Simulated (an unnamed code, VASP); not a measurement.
## Two plane-wave programs on In

```
In
1.0
     6.36239    0.00000    0.00000
    -3.18119    5.50999    0.00000
     0.00000    0.00000    3.19613
In
4
Direct
  0.47237 0.00000 0.00000
  0.00000 0.47237 0.00000
  0.52763 0.52763 0.00000
  0.00000 0.00000 0.50000
```

Alike in both runs: functional PBE; k mesh 12 × 12 × 12; occupations gaussian, width 0.1 eV; no spin polarisation.

The unnamed code relaxed the structure, and its values are those at the end. VASP's run is a single point on that final structure, the one shown.

|  | VASP | unnamed code |
| --- | --- | --- |
| version | VASP 6.6.1 | unnamed code |
| potentials or method | VASP PAW PBE potentials, release 64 (In_d) | scalar-relativistic, plane waves, PAW |
| plane-wave cutoff (eV) | 520 | 420 |
| valence electrons in the cell | 52 | 52 |

```tsv
	VASP	unnamed code	unnamed code less VASP
gap on the k mesh at the Fermi level (eV)	none	none	-
pressure (GPa)	0.0	0.0	+0.03
```

A gap of «none» marks a metal or a gap that the smearing closes.

Time and hardware:

- unnamed code: 156 s of wall time on 1 thread of an AMD EPYC 9R45 (Zen 5), started by `dft run input.yaml --threads 1 --pin off --max-ram 2560MiB --backend cpu --events-out ev --progress --plain --runs-dir out`.

Each time is that of a single run on a host shared with other jobs, which can slow it. The unnamed code's time covers its whole relaxation, of 14 steps. The unnamed code was a development build.
